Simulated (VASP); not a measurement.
# Si (Fd-3m) in VASP: a series of runs

Si is run at these levels: LDA; tasks: relaxation of cell and atoms.

Everything below comes from runs of VASP 6.6.1. Logs are shortened: lines on timing, memory, paths and dates and some standing lists are left out, and cuts for length are marked.

## Step 1: The cell of the first run

Symmetry: Fd-3m, No. 227, cubic system. Conventional cell: a = 5.402 Å, b = 5.402 Å, c = 5.402 Å, α = 90.00°, β = 90.00°, γ = 90.00°. Si (site symmetry -43m) has 4 Si at 2.34 Å within 3.1 Å.

## Step 2: Relaxation of cell and atoms, LDA

INCAR reads:

```
  ALGO = Normal
  EDIFF = 1E-7
  EDIFFG = -0.002
  ENCUT = 500
  GGA_COMPAT = F
  IBRION = 2
  ISIF = 3
  ISMEAR = 0
  LASPH = T
  LCHARG = F
  LREAL = F
  LWAVE = F
  NELM = 120
  NELMIN = 4
  NSW = 100
  PREC = Accurate
  SIGMA = 0.02
```

KPOINTS reads:

```
k-points
0
Gamma
  12 12 12
```

POSCAR reads:

```
Si
1.0
    0.0000000000      2.7009737922      2.7009737922
    2.7009737922      0.0000000000      2.7009737922
    2.7009737922      2.7009737922      0.0000000000
Si
2
Direct
    0.0000000000      0.0000000000      0.0000000000
    0.2500000000      0.2500000000      0.2500000000
```

Potentials or basis: VASP PAW LDA potentials, release 64 (Si).

The run is started by

```bash
> cat potpaw_LDA.64/Si/POTCAR > POTCAR
> mpirun -np 1 vasp_std > vasp.out
```

OUTCAR:

```text
EDIFF = 1E-7
   EDIFFG = -0.002
   ENCUT = 500
   IBRION = 2
   ISIF = 3
   ISMEAR = 0
   LASPH = T
   LREAL = F
   NELM = 120
   NELMIN = 4
   NSW = 100
   PREC = Accurate

 ion  position               nearest neighbor table
   1  0.000  0.000  0.000-   2 2.34   2 2.34   2 2.34   2 2.34
   2  0.250  0.250  0.250-   1 2.34   1 2.34   1 2.34   1 2.34

  LATTYP: Found a face centered cubic cell.
 ALAT       =     5.4019475844

  Lattice vectors:

 A1 = (   0.0000000000,   2.7009737922,   2.7009737922)
 A2 = (   2.7009737922,   0.0000000000,   2.7009737922)
 A3 = (   2.7009737922,   2.7009737922,   0.0000000000)

Analysis of symmetry for initial positions (statically):
=====================================================================
 Subroutine PRICEL returns:
 Original cell was already a primitive cell.

 Routine SETGRP: Setting up the symmetry group for a
 face centered cubic supercell.

 Subroutine GETGRP returns: Found 48 space group operations
 (whereof 24 operations were pure point group operations)
 out of a pool of 48 trial point group operations.

The static configuration has the point symmetry T_d .
 The point group associated with its full space group is O_h .

Analysis of symmetry for dynamics (positions and initial velocities):
=====================================================================
 Subroutine PRICEL returns:
 Original cell was already a primitive cell.

 Routine SETGRP: Setting up the symmetry group for a
 face centered cubic supercell.

 Subroutine GETGRP returns: Found 48 space group operations
 (whereof 24 operations were pure point group operations)
 out of a pool of 48 trial point group operations.

The dynamic configuration has the point symmetry T_d .
 The point group associated with its full space group is O_h .

 Subroutine INISYM returns: Found 48 space group operations
 (whereof 24 operations are pure point group operations),
 and found     1 'primitive' translations

----------------------------------------------------------------------------------------

                                     Primitive cell

  volume of cell :      39.4086

  direct lattice vectors                    reciprocal lattice vectors
     0.000000000  2.700973792  2.700973792    -0.185118420  0.185118420  0.185118420
     2.700973792  0.000000000  2.700973792     0.185118420 -0.185118420  0.185118420
     2.700973792  2.700973792  0.000000000     0.185118420  0.185118420 -0.185118420

  length of vectors
     3.819753769  3.819753769  3.819753769     0.320634508  0.320634508  0.320634508

  position of ions in fractional coordinates (direct lattice)
     0.000000000  0.000000000  0.000000000
     0.250000000  0.250000000  0.250000000

  ion indices of the primitive-cell ions
   primitive index   ion index
                 1           1
                 2           2

----------------------------------------------------------------------------------------

 KPOINTS: k-points

Automatic generation of k-mesh.
 Grid dimensions read from file:
 generate k-points for:   12   12   12

 Generating k-lattice:

  Cartesian coordinates                     Fractional coordinates (reciprocal lattice)
    -0.015426535  0.015426535  0.015426535     0.083333333  0.000000000  0.000000000
     0.015426535 -0.015426535  0.015426535     0.000000000  0.083333333  0.000000000
     0.015426535  0.015426535 -0.015426535     0.000000000  0.000000000  0.083333333

  Length of vectors
     0.026719542  0.026719542  0.026719542

  Shift w.r.t. Gamma in fractional coordinates (k-lattice)
     0.000000000  0.000000000  0.000000000

 Subroutine IBZKPT returns following result:
 ===========================================

 Found     72 irreducible k-points:

 Following reciprocal coordinates:
            Coordinates               Weight
  0.000000  0.000000  0.000000      1.000000
  0.083333  0.000000  0.000000      8.000000
  0.166667  0.000000  0.000000      8.000000
  0.250000  0.000000  0.000000      8.000000
  0.333333  0.000000  0.000000      8.000000
  0.416667  0.000000  0.000000      8.000000
[... 16 lines left out ...]
  0.500000  0.166667  0.000000     24.000000
 -0.416667  0.166667  0.000000     24.000000
 [... further k-points ...]
   k-points           NKPTS =     72   k-points in BZ     NKDIM =     72   number of bands    NBANDS=      8
   number of dos      NEDOS =    301   number of ions     NIONS =      2
   total plane-waves  NPLWV =  21952
   dimension x,y,z NGX =    28 NGY =   28 NGZ =   28
   dimension x,y,z NGXF=    56 NGYF=   56 NGZF=   56
   ions per type =               2
   NGX,Y,Z   is equivalent  to a cutoff of  12.19, 12.19, 12.19 a.u.
   NGXF,Y,Z  is equivalent  to a cutoff of  24.37, 24.37, 24.37 a.u.
 SYSTEM =  unknown system
   PREC   = accura    normal or accurate (medium, high low for compatibility)
   ISTART =      0    job   : 0-new  1-cont  2-samecut
   ICHARG =      2    charge: 1-file 2-atom 10-const
   ISPIN  =      1    spin polarized calculation?
   LNONCOLLINEAR =      F non collinear calculations
   LSORBIT =      F    spin-orbit coupling
   LASPH  =      T    aspherical Exc in radial PAW
   ENCUT  =  500.0 eV  36.75 Ry    6.06 a.u.   6.96  6.96  6.96*2*pi/ulx,y,z
   NELM   =    120;   NELMIN=  4; NELMDL= -5     # of ELM steps
   EDIFF  = 0.1E-06   stopping-criterion for ELM
   LREAL  =      F    real-space projection
   EDIFFG = -.2E-02   stopping-criterion for IOM
   NSW    =    100    number of steps for IOM
   IBRION =      2    ionic relax: 0-MD 1-quasi-New 2-CG
   NFREE  =      1    steps in history (QN), initial steepest desc. (CG)
   ISIF   =      3    stress and relaxation
   ISYM   =      2    0-nonsym 1-usesym 2-fastsym
   POTIM  = 0.5000    time-step for ionic-motion
   TEBEG  =    0.0;   TEEND  =   0.0 temperature during run
   PSTRESS=    0.0 pullay stress
   NELECT =       8.0000    total number of electrons
   NUPDOWN=      -1.0000    fix difference up-down
   EMIN   =  10.00;   EMAX   =-10.00  energy-range for DOS
   EFERMI =   0.00;   METHOD = LEGACY
   ISMEAR =     0;   SIGMA  =   0.02  broadening in eV -4-tet -1-fermi 0-gaus
   EFERMI_NEDOS =   21; number of points for ismear=-14 and -15
   IALGO  =     38    algorithm
   IMIX   =      4    mixing-type and parameters
     AMIX     =   0.40;   BMIX     =  1.00
     AMIX_MAG =   1.60;   BMIX_MAG =  1.00
  volume/ion in A,a.u.               =      19.70       132.97
  Fermi-wavevector in a.u.,A,eV,Ry     =   0.962146  1.818193 12.595261  0.925726
  Thomas-Fermi vector in A             =   2.091580
   LORBIT       =      0    0 simple, 1 ext, 2 COOP (PROOUT), +10 PAW based schemes
   GGA     = CA    functional components
   LHFCALC =     F    Hartree Fock is set to
   AEXX    =    0.0000 exact exchange contribution
   IVDW    =     0    specifies the selected vdW correction
   LEPSILON=     F    determine dielectric tensor
   LRPA    =     F    only Hartree local field effects (RPA)
 conjugate gradient relaxation of ions
 non-spin polarized calculation
 Gauss-broadening in eV      SIGMA  =   0.02
  energy-cutoff  :      500.00
  volume of cell :       39.41
 maximum number of plane-waves:      1018
   NGX = 13   NGY = 13   NGZ = 13

--------------------------------------- Ionic step        1  -------------------------------------------

 number of electron       8.0000001 magnetization

 Free energy of the ion-electron system (eV)
  ---------------------------------------------------
  ext. energy  EPLUGINS =         0.00000000
  ---------------------------------------------------
  free energy    TOTEN  =       -11.91970223 eV

  energy without entropy =      -11.91970223  energy(sigma->0) =      -11.91970223

------------------------ aborting loop because EDIFF is reached ----------------------------------------

  FORCE on cell =-STRESS in cart. coord.  units (eV):
  Direction    XX          YY          ZZ          XY          YZ          ZX
  --------------------------------------------------------------------------------------
  -------------------------------------------------------------------------------------
  Total        0.0114801      0.0114801      0.0114801     -0.0000000      0.0000000      0.0000000
  in kB        0.4667275      0.4667275      0.4667275     -0.0000000      0.0000000      0.0000000
  external PRESSURE =       0.4667275 kB  Pullay stress =       0.0000000 kB
[... 57 lines left out ...]
  energy  without entropy=      -11.9197033380  energy(sigma->0) =      -11.91970334

--------------------------------------- Ionic step        3  -------------------------------------------

 number of electron       8.0000001 magnetization

 Free energy of the ion-electron system (eV)
  ---------------------------------------------------
  ext. energy  EPLUGINS =         0.00000000
  ---------------------------------------------------
  free energy    TOTEN  =       -11.91970488 eV

  energy without entropy =      -11.91970488  energy(sigma->0) =      -11.91970488

 E-fermi :   6.0138     XC(G=0):  -9.6639

 val. band max:        5.9282769044   @ k =   0.0000   0.0000   0.0000
 cond. band min:       6.3711304946   @ k =   0.4167   0.4167   0.0000
 fundamental gap:      0.4428535902
 Fermi energy:         6.0138421323

 k-point     1 :       0.0000    0.0000    0.0000
  band No.  band energies     occupation
      1      -6.1350      2.00000
      2       5.9283      2.00000
      3       5.9283      2.00000
      4       5.9283      2.00000
      5       8.4590      0.00000
      6       8.4590      0.00000
      7       8.4590      0.00000
      8       9.3151      0.00000
[... 243 lines left out ...]
 k-point    24 :      -0.4167    0.1667    0.0000
  band No.  band energies     occupation
      1      -3.4818      2.00000
      2      -0.9145      2.00000
      3       2.8840      2.00000
      4       4.3162      2.00000
      5       8.0365      0.00000
      6       9.9460      0.00000
      7      10.2852      0.00000
      8      13.8599      0.00000

 [... further k-points ...]

------------------------ aborting loop because EDIFF is reached ----------------------------------------

  FORCE on cell =-STRESS in cart. coord.  units (eV):
  Direction    XX          YY          ZZ          XY          YZ          ZX
  --------------------------------------------------------------------------------------
  -------------------------------------------------------------------------------------
  Total       -0.0002059     -0.0002059     -0.0002059      0.0000000      0.0000000      0.0000000
  in kB       -0.0083658     -0.0083658     -0.0083658      0.0000000      0.0000000      0.0000000
  external PRESSURE =      -0.0083658 kB  Pullay stress =       0.0000000 kB
[... 17 lines left out ...]
  FREE ENERGIE OF THE ION-ELECTRON SYSTEM (eV)
  ---------------------------------------------------
  free  energy   TOTEN  =       -11.9197048782 eV

  energy  without entropy=      -11.9197048782  energy(sigma->0) =      -11.91970488

 reached required accuracy - stopping structural energy minimisation
```

It took 17 s on 1 thread of Intel Xeon (Emerald Rapids), shared host; peak memory 0.14 GiB.

Results:

```
Free energy                           : -11.9197 eV
Relaxed volume                        : 19.71 Å³/atom
Relaxed cell                          : a = 3.820 Å, b = 3.820 Å, c = 3.820 Å, α = 60.00°, β = 60.00°, γ = 60.00°
Space group after relaxing (to 0.1 Å) : Fd-3m (No. 227)
Energy gained by relaxing             : 0.0 meV/atom
Ionic steps                           : 3
Pressure after relaxing               : 0.0 GPa
Band gap on the k mesh                : 0.44 eV (least direct gap 2.53 eV)
```

Final structure:
```
Si
1.0
     0.00000    2.70140    2.70140
     2.70140    0.00000    2.70140
     2.70140    2.70140    0.00000
Si
2
Direct
  0.00000 0.00000 0.00000
  0.25000 0.25000 0.25000
```

Levels at points of the mesh, in eV from the valence-band top:
```csv
k point,band 2,band 3,band 4,band 5,band 6,band 7
"(0.00, 0.00, 0.00)",0.00,0.00,0.00,2.53,2.53,2.53
"(0.50, 0.00, 0.00)",-7.06,-1.21,-1.21,1.48,3.29,3.29
"(0.50, 0.50, 0.00)",-7.86,-2.89,-2.89,0.58,0.58,10.11
```

## Step 3: Relaxation of cell and atoms, LDA

This run uses another cell than the first one, of 20.02 Å³/atom.

INCAR reads:

```
  PREC = Accurate
  ENCUT = 500
  EDIFF = 1E-7
  ISMEAR = 0
  SIGMA = 0.02
  LREAL = False
  LASPH = True
  NELM = 120
  ALGO = Normal
  ISIF = 3
  LWAVE = False
  LCHARG = False
  GGA = CA
  IBRION = 2
  NSW = 100
  EDIFFG = -0.002
  GGA_COMPAT = False
  NELMIN = 4
```

KPOINTS reads:

```
Automatic mesh
0
Gamma
  10 10 10
```

POSCAR reads:

```
Si
1.0
    0.0000000000      2.7154705000      2.7154705000
    2.7154705000      0.0000000000      2.7154705000
    2.7154705000      2.7154705000      0.0000000000
Si
2
Direct
    0.0000000000      0.0000000000      0.0000000000
    0.2500000000      0.2500000000      0.2500000000
```

Potentials or basis: VASP PAW LDA potentials, release 64 (Si).

The run is started by

```bash
> cat potpaw_LDA.64/Si/POTCAR > POTCAR
> mpirun -np 1 vasp_std > vasp.out
```

It took 17 s on 1 thread of Intel Xeon (Emerald Rapids), shared host; peak memory 0.14 GiB.

It converged, with:

* Free energy: -11.9191 eV
* Relaxed volume: 19.71 Å³/atom
* Relaxed cell: a = 3.820 Å, b = 3.820 Å, c = 3.820 Å, α = 60.00°, β = 60.00°, γ = 60.00°
* Space group after relaxing (to 0.1 Å): Fd-3m (No. 227)
* Energy gained by relaxing: 1.4 meV/atom
* Ionic steps: 3
* Pressure after relaxing: 0.0 GPa
* Band gap on the k mesh: 0.45 eV (least direct gap 2.53 eV)

The path:
| step | energy change (eV) | largest force (eV/Å) | pressure (GPa) | volume (Å³) |
| --- | --- | --- | --- | --- |
| 1 | 0.0000 | 0.0000 | -1.46 | 40.05 |
| 2 | -0.0014 | 0.0000 | 1.08 | 39.00 |
| 3 | -0.0029 | 0.0000 | 0.00 | 39.43 |

Final structure:
```
CELL_PARAMETERS angstrom
0.00000 2.70141 2.70141
2.70141 0.00000 2.70141
2.70141 2.70141 0.00000
ATOMIC_POSITIONS crystal
Si 0.00000 0.00000 0.00000
Si 0.25000 0.25000 0.25000
```

Levels at points of the mesh, in eV from the valence-band top:
| k point | band 1 | band 2 | band 3 | band 4 | band 5 | band 6 | band 7 | band 8 |
| --- | --- | --- | --- | --- | --- | --- | --- | --- |
| (0.00, 0.00, 0.00) | -12.06 | 0.00 | 0.00 | 0.00 | 2.53 | 2.53 | 2.53 | 3.39 |
| (0.50, 0.00, 0.00) | -9.69 | -7.06 | -1.21 | -1.21 | 1.48 | 3.29 | 3.29 | 7.54 |
| (0.50, 0.50, 0.00) | -7.86 | -7.86 | -2.89 | -2.89 | 0.57 | 0.57 | 10.11 | 10.11 |

A k mesh can miss the band edges. Zero-point motion and thermal expansion aren't in these numbers.
